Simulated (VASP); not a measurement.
A run of VASP 6.6.1:

INCAR

```
PREC = Accurate ; ENCUT = 520
EDIFF = 1E-6 ; ISMEAR = -1
SIGMA = 0.05 ; LREAL = F
LASPH = T ; NELM = 120
ALGO = Normal ; ISIF = 2
LWAVE = F ; LCHARG = F
GGA = PS ; NBANDS = 11
GGA_COMPAT = F ; NELMDL = -8
```

File KPOINTS:

```
Automatic mesh
0
Gamma
  9 9 1
```

File POSCAR:

```
BN
1.0
    2.6037823707      0.0000000000      0.0000000000
   -1.3018911854      2.2549416790      0.0000000000
    0.0000000000      0.0000000000     15.0000000000
B N
1 1
Direct
    0.3333330000      0.6666670000      0.5000000000
    0.6666670000      0.3333330000      0.5000000000
```

Potentials or basis: VASP PAW PBE potentials, release 64 (B, N).

Command:

```sh
$ cat potpaw_PBE.64/B/POTCAR potpaw_PBE.64/N/POTCAR > POTCAR
$ mpirun -np 1 vasp_std > vasp.out
```

Hardware: 1 thread of AMD EPYC 7R43 64-Core Processor (Zen 3), on a shared host.

Task: How long does it take, and how much memory?

Result: Run time: 22 s on 1 thread of AMD EPYC 7R43 64-Core Processor (Zen 3), on a shared host, peak memory 0.15 GiB. Counts: scf iterations 22, k points 12.
